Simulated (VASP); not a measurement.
# Ir in VASP: single point with PBE

Aim: the single point of Ir with PBE.

Program: VASP 6.6.1. These are calculated values, not measurements. Logs are shortened: lines on timing, memory, paths and dates and some standing lists are left out, and cuts for length are marked.

## (1) The cell of the first run

The cell holds a slab with vacuum, 1 atom: a = 2.709 Å, b = 2.709 Å, c = 16.000 Å, α = 90.00°, β = 90.00°, γ = 60.00°.

## (2) Single point, PBE

INCAR

```
PREC = Accurate ; ENCUT = 400
EDIFF = 1E-6 ; ISMEAR = 0
SIGMA = 0.1 ; LREAL = False
LASPH = True ; NELM = 120
ALGO = Normal ; ISIF = 2
LWAVE = False ; LCHARG = False
LDIPOL = True ; IDIPOL = 3
DIPOL = 0.5 0.5 0.500 ; GGA = PE
NBANDS = 10 ; GGA_COMPAT = False
NELMDL = -8
```

KPOINTS

```
Automatic mesh
0
Gamma
  8 8 1
```

POSCAR

```
Ir
1.0
    2.7090675001      0.0000000000      0.0000000000
    1.3545337500      2.3461212756      0.0000000000
    0.0000000000      0.0000000000     16.0000000000
Ir
1
Direct
    0.0000000000      0.0000000000      0.5000000000
```

Potentials or basis: VASP PAW PBE potentials, release 64 (Ir).

Run with:

```bash
$ cat potpaw_PBE.64/Ir/POTCAR > POTCAR
$ mpirun -np 1 vasp_std > vasp.out
```

OUTCAR:

```text
PREC = Accurate
   ENCUT = 400
   EDIFF = 1E-6
   ISMEAR = 0
   LREAL = False
   LASPH = True
   NELM = 120
   ISIF = 2
   GGA = PE
   NELMDL = -8

 ion  position               nearest neighbor table
   1  0.000  0.000  0.500-

  LATTYP: Found a hexagonal cell.
 ALAT       =     2.7090675000
 C/A-ratio  =     5.9060913026

  Lattice vectors:

 A1 = (  -1.3545337500,  -2.3461212756,   0.0000000000)
 A2 = (   2.7090675001,   0.0000000000,   0.0000000000)
 A3 = (   0.0000000000,   0.0000000000,  16.0000000000)

Analysis of symmetry for initial positions (statically):
=====================================================================
 Subroutine PRICEL returns:
 Original cell was already a primitive cell.

 Routine SETGRP: Setting up the symmetry group for a
 hexagonal supercell.

 Subroutine GETGRP returns: Found 24 space group operations
 (whereof 24 operations were pure point group operations)
 out of a pool of 24 trial point group operations.

The static configuration has the point symmetry D_6h.

Analysis of symmetry for dynamics (positions and initial velocities):
=====================================================================
 Subroutine PRICEL returns:
 Original cell was already a primitive cell.

 Routine SETGRP: Setting up the symmetry group for a
 hexagonal supercell.

 Subroutine GETGRP returns: Found 24 space group operations
 (whereof 24 operations were pure point group operations)
 out of a pool of 24 trial point group operations.

The dynamic configuration has the point symmetry D_6h.

 Subroutine INISYM returns: Found 24 space group operations
 (whereof 24 operations are pure point group operations),
 and found     1 'primitive' translations

----------------------------------------------------------------------------------------

                                     Primitive cell

  volume of cell :     101.6928

  direct lattice vectors                    reciprocal lattice vectors
     2.709067500  0.000000000  0.000000000     0.369130706 -0.213117713  0.000000000
     1.354533750  2.346121276  0.000000000     0.000000000  0.426235425  0.000000000
     0.000000000  0.000000000 16.000000000     0.000000000  0.000000000  0.062500000

  length of vectors
     2.709067500  2.709067500 16.000000000     0.426235425  0.426235425  0.062500000

  position of ions in fractional coordinates (direct lattice)
     0.000000000  0.000000000  0.500000000

  ion indices of the primitive-cell ions
   primitive index   ion index
                 1           1

----------------------------------------------------------------------------------------

 KPOINTS: Automatic mesh

Automatic generation of k-mesh.
 Grid dimensions read from file:
 generate k-points for:    8    8    1

 Generating k-lattice:

  Cartesian coordinates                     Fractional coordinates (reciprocal lattice)
     0.046141338 -0.026639714  0.000000000     0.125000000  0.000000000  0.000000000
     0.000000000  0.053279428  0.000000000     0.000000000  0.125000000  0.000000000
     0.000000000  0.000000000  0.062500000     0.000000000  0.000000000  1.000000000

  Length of vectors
     0.053279428  0.053279428  0.062500000

  Shift w.r.t. Gamma in fractional coordinates (k-lattice)
     0.000000000  0.000000000  0.000000000

 Subroutine IBZKPT returns following result:
 ===========================================

 Found     10 irreducible k-points:

 Following reciprocal coordinates:
            Coordinates               Weight
  0.000000  0.000000  0.000000      1.000000
  0.125000 -0.000000  0.000000      6.000000
  0.250000 -0.000000  0.000000      6.000000
  0.375000 -0.000000  0.000000      6.000000
  0.500000 -0.000000  0.000000      3.000000
  0.250000  0.125000  0.000000      6.000000
  0.375000  0.125000  0.000000     12.000000
  0.500000  0.125000  0.000000     12.000000
  0.500000  0.250000  0.000000      6.000000
 -0.375000  0.250000  0.000000      6.000000
   k-points           NKPTS =     10   k-points in BZ     NKDIM =     10   number of bands    NBANDS=     10
   number of dos      NEDOS =    301   number of ions     NIONS =      1
   total plane-waves  NPLWV =  34992
   dimension x,y,z NGX =    18 NGY =   18 NGZ =  108
   dimension x,y,z NGXF=    36 NGYF=   36 NGZF=  216
   ions per type =               1
   NGX,Y,Z   is equivalent  to a cutoff of  11.05, 11.05, 11.22 a.u.
   NGXF,Y,Z  is equivalent  to a cutoff of  22.09, 22.09, 22.44 a.u.
 SYSTEM =  unknown system
   PREC   = accura    normal or accurate (medium, high low for compatibility)
   ISTART =      0    job   : 0-new  1-cont  2-samecut
   ICHARG =      2    charge: 1-file 2-atom 10-const
   ISPIN  =      1    spin polarized calculation?
   LNONCOLLINEAR =      F non collinear calculations
   LSORBIT =      F    spin-orbit coupling
   LASPH  =      T    aspherical Exc in radial PAW
   ENCUT  =  400.0 eV  29.40 Ry    5.42 a.u.   4.42  4.42 26.09*2*pi/ulx,y,z
   NELM   =    120;   NELMIN=  2; NELMDL= -8     # of ELM steps
   EDIFF  = 0.1E-05   stopping-criterion for ELM
   LREAL  =      F    real-space projection
   EDIFFG = 0.1E-04   stopping-criterion for IOM
   NSW    =      0    number of steps for IOM
   IBRION =     -1    ionic relax: 0-MD 1-quasi-New 2-CG
   NFREE  =      0    steps in history (QN), initial steepest desc. (CG)
   ISIF   =      2    stress and relaxation
   ISYM   =      2    0-nonsym 1-usesym 2-fastsym
   POTIM  = 0.5000    time-step for ionic-motion
   TEBEG  =    0.0;   TEEND  =   0.0 temperature during run
   PSTRESS=    0.0 pullay stress
   NELECT =       9.0000    total number of electrons
   NUPDOWN=      -1.0000    fix difference up-down
   EMIN   =  10.00;   EMAX   =-10.00  energy-range for DOS
   EFERMI =   0.00;   METHOD = LEGACY
   ISMEAR =     0;   SIGMA  =   0.10  broadening in eV -4-tet -1-fermi 0-gaus
   EFERMI_NEDOS =   21; number of points for ismear=-14 and -15
   IALGO  =     38    algorithm
   IMIX   =      4    mixing-type and parameters
     AMIX     =   0.40;   BMIX     =  1.00
     AMIX_MAG =   1.60;   BMIX_MAG =  1.00
  volume/ion in A,a.u.               =     101.69       686.26
  Fermi-wavevector in a.u.,A,eV,Ry     =   0.729556  1.378662  7.241737  0.532253
  Thomas-Fermi vector in A             =   1.821308
   LORBIT       =      0    0 simple, 1 ext, 2 COOP (PROOUT), +10 PAW based schemes
   GGA     = PE    functional components
   LHFCALC =     F    Hartree Fock is set to
   AEXX    =    0.0000 exact exchange contribution
   IVDW    =     0    specifies the selected vdW correction
   LEPSILON=     F    determine dielectric tensor
   LRPA    =     F    only Hartree local field effects (RPA)
 non-spin polarized calculation
 Gauss-broadening in eV      SIGMA  =   0.10
  energy-cutoff  :      400.00
  volume of cell :      101.69
 maximum number of plane-waves:      1895
 NGX is ok and might be reduce to    18

 dipolmoment           0.000000      0.000000     -0.000000 electrons x Angstroem

 number of electron       9.0000001 magnetization

 dipolmoment           0.000000      0.000000      0.000000 electrons x Angstroem

 Free energy of the ion-electron system (eV)
  ---------------------------------------------------
  ext. energy  EPLUGINS =         0.00000000
  ---------------------------------------------------
  free energy    TOTEN  =        -6.85541183 eV

  energy without entropy =       -6.82672167  energy(sigma->0) =       -6.84106675

 E-fermi :  -4.1324     XC(G=0):  -3.1311

 val. band max:       -4.1341688849   @ k =   0.5000   0.1250   0.0000
 cond. band min:      -4.0455561531   @ k =   0.5000  -0.0000   0.0000
 fundamental gap:      0.0886127318
 Fermi energy:        -4.1323525505

 k-point     1 :       0.0000    0.0000    0.0000
  band No.  band energies     occupation
      1     -11.0896      2.00000
      2      -6.2186      2.00000
      3      -6.2186      2.00000
      4      -5.9137      2.00000
      5      -3.2438      0.00000
      6      -3.2438      0.00000
      7      -2.4356      0.00000
      8       1.8673      0.00000
      9       2.5347      0.00000
     10       3.0732      0.00000

 k-point     2 :       0.1250   -0.0000    0.0000
  band No.  band energies     occupation
      1     -10.4257      2.00000
      2      -6.5533      2.00000
      3      -5.7228      2.00000
      4      -5.7013      2.00000
      5      -4.5676      2.00000
      6      -3.3690      0.00000
      7      -1.0496      0.00000
      8       2.2751      0.00000
      9       3.0317      0.00000
     10       3.4786      0.00000

 k-point     3 :       0.2500   -0.0000    0.0000
  band No.  band energies     occupation
      1      -9.1631      2.00000
      2      -6.5302      2.00000
      3      -5.9685      2.00000
      4      -5.1465      2.00000
      5      -4.3713      1.99927
      6      -3.6597      0.00000
      7       0.7704      0.00000
      8       3.4936      0.00000
      9       4.4198      0.00000
     10       4.6949      0.00000

 k-point     4 :       0.3750   -0.0000    0.0000
  band No.  band energies     occupation
      1      -9.2305      2.00000
      2      -6.9072      2.00000
      3      -4.5518      2.00000
      4      -3.9353      0.00533
      5      -3.9021      0.00113
      6      -2.6838      0.00000
      7       2.8320      0.00000
      8       5.5036      0.00000
      9       6.5119      0.00000
     10       6.7012      0.00000
[... 40 lines left out ...]
 k-point     8 :       0.5000    0.1250    0.0000
  band No.  band energies     occupation
      1      -8.8214      2.00000
      2      -6.9988      2.00000
      3      -4.4858      2.00000
      4      -4.3901      1.99973
      5      -4.1342      1.02049
      6       0.0602      0.00000
      7       4.3533      0.00000
      8       4.5522      0.00000
      9       7.1562      0.00000
     10       7.9330      0.00000

 k-point     9 :       0.5000    0.2500    0.0000
  band No.  band energies     occupation
      1      -7.4978      2.00000
      2      -6.6627      2.00000
      3      -6.3907      2.00000
      4      -5.0100      2.00000
      5      -4.2721      1.95189
      6       0.4216      0.00000
      7       4.3648      0.00000
      8       6.0569      0.00000
      9       6.7910      0.00000
     10       7.9959      0.00000

 k-point    10 :      -0.3750    0.2500    0.0000
  band No.  band energies     occupation
      1      -7.4786      2.00000
      2      -6.5717      2.00000
      3      -5.6224      2.00000
      4      -5.5142      2.00000
      5      -4.1509      1.20690
      6       2.9679      0.00000
      7       3.4914      0.00000
      8       6.2250      0.00000
      9       7.1831      0.00000
     10       8.7165      0.00000

------------------------ aborting loop because EDIFF is reached ----------------------------------------

 vacuum level on the upper side and lower side of the slab       (xc-potential included)        -0.009        -0.009

  FORCE on cell =-STRESS in cart. coord.  units (eV):
  Direction    XX          YY          ZZ          XY          YZ          ZX
  --------------------------------------------------------------------------------------
  -------------------------------------------------------------------------------------
  Total       -4.3312051     -4.3312051     -0.0002259      0.0000000     -0.0000000      0.0000000
  in kB      -68.2384369    -68.2384368     -0.0035586      0.0000000     -0.0000000      0.0000000
  external PRESSURE =     -45.4934774 kB  Pullay stress =       0.0000000 kB

 VOLUME and BASIS-vectors are now :
 -----------------------------------------------------------------------------
  energy-cutoff  :      400.00
  volume of cell :      101.69
      direct lattice vectors                 reciprocal lattice vectors
     2.709067500  0.000000000  0.000000000     0.369130706 -0.213117713  0.000000000
     1.354533750  2.346121276  0.000000000     0.000000000  0.426235425  0.000000000
     0.000000000  0.000000000 16.000000000     0.000000000  0.000000000  0.062500000

 POSITION                                       TOTAL-FORCE (eV/Angst)
 -----------------------------------------------------------------------------------
      0.00000      0.00000      8.00000        -0.000000      0.000000      0.000000
 -----------------------------------------------------------------------------------
    total drift:                                0.000000      0.000000      0.000000

  FREE ENERGIE OF THE ION-ELECTRON SYSTEM (eV)
  ---------------------------------------------------
  free  energy   TOTEN  =        -6.8554118317 eV

  energy  without entropy=       -6.8267216735  energy(sigma->0) =       -6.84106675

 vacuum level on the upper side and lower side of the slab         2.236         2.236
```

It took 7.3 s on 1 thread of Intel Xeon 8481C, shared host; peak memory 0.18 GiB.

What came out:

```yaml
Free_energy: -6.8554 eV
Band_gap_on_the_k_mesh: zero (an odd number of electrons rules out a gap without spin polarisation)
```

Caveat: spin-orbit coupling is left out, which moves the levels of the heavy elements.

The gap in the log of VASP goes by the Fermi energy; the results here count the filled bands.